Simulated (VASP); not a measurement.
The system is CoPtO2.

```
CELL_PARAMETERS angstrom
1.41227 0.81537 5.93939
-1.41227 0.81537 5.93939
0.00000 -1.63075 5.93939
ATOMIC_POSITIONS crystal
Pt 0.00000 0.00000 0.00000
Co 0.50000 0.50000 0.50000
O 0.11224 0.11224 0.11224
O 0.88776 0.88776 0.88776
```

Base run:

| Item | Value |
| --- | --- |
| Program | VASP 6.6.1 |
| Functional | PBE |
| Potentials or basis | VASP PAW PBE potentials, release 64 (Pt, Co, O) |
| Cutoff | 520 eV |
| k mesh | 9 × 9 × 9 |
| Occupations | fermi-dirac, width 0.05 eV |
| Spin | collinear spin, ferromagnetic start |
| Starting moments | [0.0, 3.0, 0.0, 0.0] μB |
| Fixed moment | 3 μB |

Its results: pressure 23.3 GPa; site moments Pt +0.22; Co +2.29; O +0.21 μB; largest force 2.264 eV/Å.

The run is repeated on the same cell with these changes: fixed moment from 3 μB to 2.5 μB; moments at the start from [0.0, 3.0, 0.0, 0.0] to [0.0, 2.5, 0.0, 0.0]. What comes out?

Pressure 20.6 GPa; site moments Pt +0.19; Co +1.96; O +0.14 μB; largest force 1.744 eV/Å.

Caveats: the cell stands under pressure; the total moment is fixed, so each spin has its own Fermi level and the state may be an excited one; a cell with one magnetic atom can't hold antiferromagnetic order, which such compounds often take; forces of over 1 eV/Å act on the atoms, so gaps and moduli don't describe the material at rest.

Of two timed runs behind this (PBE single point; inputs of 4 atoms), the shorter needed 16 min of wall time and the longer 19 min, on one MPI rank of virtual AMD Turin. Launch command: `mpirun -np 1 vasp_std > vasp.out`. The hosts were shared, so the times are rough.
